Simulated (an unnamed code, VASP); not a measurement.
## Al2Au in VASP and in the unnamed code

```
CELL_PARAMETERS angstrom
0.00000 3.00233 3.00233
3.00233 0.00000 3.00233
3.00233 3.00233 0.00000
ATOMIC_POSITIONS crystal
Al 0.25000 0.25000 0.25000
Al 0.75000 0.75000 0.75000
Au 0.00000 0.00000 0.00000
```

Alike in both runs: task single point; functional r2SCAN; k mesh 6 × 6 × 6; occupations gaussian, width 0.1 eV; no spin polarisation.

|  | VASP | unnamed code |
| --- | --- | --- |
| version | VASP 6.6.1 | unnamed code |
| potentials or method | VASP PAW PBE potentials, release 64 (Al, Au) | scalar-relativistic, plane waves, PAW |
| plane-wave cutoff (eV) | 550 | 500 |
| valence electrons in the cell | 17 | 25 |

|  | VASP | unnamed code | unnamed code less VASP |
| --- | --- | --- | --- |
| gap on the k mesh at the Fermi level (eV) | none | none | - |
| pressure (GPa) | 0.0 | 0.4 | +0.33 |

VASP's potentials were made for PBE, not for r2SCAN. A gap of «none» marks a metal or a gap that the smearing closes. VASP's potentials hold 17 valence electrons a cell and the unnamed code's 25, so a difference there can come from the potentials and not from the codes.

Spin-orbit coupling is off throughout.

Run times:

- unnamed code: 6.5 s of wall time on 1 thread (processor not recorded), started by `dft run input.yaml --threads 1 --pin off --max-ram 1331MiB --backend cpu --events-out ev --progress --plain --runs-dir out`.

Each run was timed once on a shared host, so it is rough. A run may also have computed things that aren't shown. The unnamed code was a development build. These times show the scale of the cost.
